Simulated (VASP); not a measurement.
**P: electric field gradients with PBE**

The system is P.

```xyz
1
Lattice="2.4463 0.0000 0.0000 0.0000 2.4463 0.0000 0.0000 0.0000 2.4463" Properties=species:S:1:pos:R:3 pbc="T T T"
P     0.0000    0.0000    0.0000
```

* Program: VASP 6.6.1
* Task: electric field gradients
* Functional: PBE
* Potentials or basis: VASP PAW PBE potentials, release 64 (P)
* Cutoff: 400 eV
* k mesh: 4 × 4 × 4
* Occupations: fermi-dirac, width 0.03 eV
* Spin: no spin polarisation
* Dipole correction: no
* Further INCAR settings: ALGO = Normal; EDIFF = 1e-08; NBANDS = 8

* Pressure: -0.2 GPa

Levels at points of the mesh, in eV from the Fermi level:
| k point | band 1 | band 2 | band 3 | band 4 | band 5 |
| --- | --- | --- | --- | --- | --- |
| (0.00, 0.00, 0.00) | -16.84 | 4.59 | 4.59 | 4.59 | 6.42 |
| (0.50, 0.00, 0.00) | -12.55 | -9.00 | 7.38 | 7.38 | 8.97 |
| (0.50, 0.50, 0.00) | -7.90 | -5.64 | -5.64 | 0.65 | 9.97 |
| (0.50, 0.50, 0.50) | -2.57 | -2.57 | -2.57 | -2.13 | 4.32 |

Wall time 1.6 s on 1 thread of Intel Xeon 8259CL, on a shared host, peak memory 0.1 GiB.

Caveat: the k points lie up to 0.64 Å⁻¹ apart; without QUAD_EFG the Cq values of the log hold for a quadrupole moment of 1 mb, not for the nuclei.
